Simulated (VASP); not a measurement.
## Si: single point with PBE

The system is Si.

```
CELL_PARAMETERS angstrom
3.71629 0.00000 0.00000
-1.85815 3.45186 0.00000
0.00000 0.00000 6.36468
ATOMIC_POSITIONS crystal
Si 0.33333 0.66667 0.06293
Si 0.66667 0.33333 0.56293
Si 0.33333 0.66667 0.43707
Si 0.66667 0.33333 0.93707
```

This cell differs from its parent crystal: engineering shear strain xy +0.0000, strain +e along x and -e along y -0.0350.

```json
{"Program": "VASP 6.6.1", "Task": "single point", "Functional": "PBE", "Potentials or basis": "VASP PAW PBE potentials, release 64 (Si)", "Cutoff": "520 eV", "k mesh": "12 × 12 × 6", "Occupations": "gaussian, width 0.05 eV", "Spin": "no spin polarisation"}
```

The pressure is 0.3 GPa. The largest force is 0.468 eV/Å and the band gap on the k mesh is 0.07 eV (least direct gap 0.53 eV).

Forces in eV/Å, atoms in the order of the input:
```
Si   0.000  0.467  0.036
Si   0.000 -0.467  0.036
Si   0.000  0.467 -0.036
Si   0.000 -0.467 -0.036
```

Stress tensor (GPa, compression positive):
```
 6.34  0.00  0.00
 0.00 -5.39  0.00
 0.00  0.00  0.00
```

Levels at points of the mesh, in eV from the valence-band top:
```
           k point  band 6  band 7  band 8  band 9  band 10  band 11
(0.00, 0.00, 0.00)   -0.50   -0.31    0.00    0.53     1.83     2.12
(0.50, 0.00, 0.00)   -3.42   -3.03   -1.76    0.07     1.89     2.77
(0.00, 0.50, 0.00)   -3.09   -2.73   -1.17    0.77     2.74     2.91
(0.00, 0.00, 0.50)   -1.24   -0.89   -0.89    1.36     1.36     2.71
(0.50, 0.00, 0.50)   -2.77   -2.50   -2.50    0.57     0.57     1.53
(0.00, 0.50, 0.50)   -2.68   -2.11   -2.11    1.05     1.05     1.66
```

Run time: 80 s on 1 thread of Intel(R) Xeon(R) 6975P-C (Granite Rapids), with other jobs on the host, peak memory 0.29 GiB.

Caveat: the cell differs from its parent crystal (engineering shear strain xy +0.0000, strain +e along x and -e along y -0.0350); the stress differs along the axes, from -5 to 6 GPa. A k mesh can miss the band edges.
